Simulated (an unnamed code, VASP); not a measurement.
# SiBN2 in VASP and in the unnamed code

```
CELL_PARAMETERS angstrom
3.44139 0.00000 0.00000
0.00000 3.44139 0.00000
0.00000 0.00000 2.51365
ATOMIC_POSITIONS crystal
Si 0.50000 0.50000 0.00000
B 0.00000 0.00000 0.00000
N 0.00000 0.50000 0.50000
N 0.50000 0.00000 0.50000
```

Change from the starting cell: species swapped into the ZnCu2Ni type (P4/mmm, No. 123).

Alike in both runs: functional PBE; k mesh 6 × 6 × 6; occupations gaussian, width 0.2 eV; no spin polarisation.

The unnamed code relaxed the structure, and its values are those at the end. VASP's run is a single point on that final structure, the one shown.

|  | VASP | unnamed code |
| --- | --- | --- |
| version | VASP 6.6.1 | unnamed code |
| potentials or method | VASP PAW PBE potentials, release 64 (Si, B, N), cutoff 600 eV | scalar-relativistic, plane waves, PAW |
| valence electrons in the cell | 17 | 17 |

The unnamed code gave:

```
gap on the k mesh at the Fermi level (eV) : none
pressure (GPa)                            : -0.3
```

Question: Which values does VASP return?

Answer: gap on the k mesh at the Fermi level (eV): none; pressure (GPa): -0.5.

A gap of «none» marks a metal or a gap that the smearing closes. The functional is the same, so the differences come from potentials, cutoffs and numerics.

The k mesh is coarse, so the values compare programs but aren't converged.

Cost of the runs:

- unnamed code: 19 s of wall time on 1 thread of an Arm Neoverse V1, started by `dft run input.yaml --threads 1 --pin off --max-ram 2560MiB --backend cpu --events-out ev --progress --plain --runs-dir out`.

Each run was timed once on a shared host, so it is rough. The unnamed code's time covers its whole relaxation, of 11 steps. The unnamed code was a development build. These times show the scale of the cost.
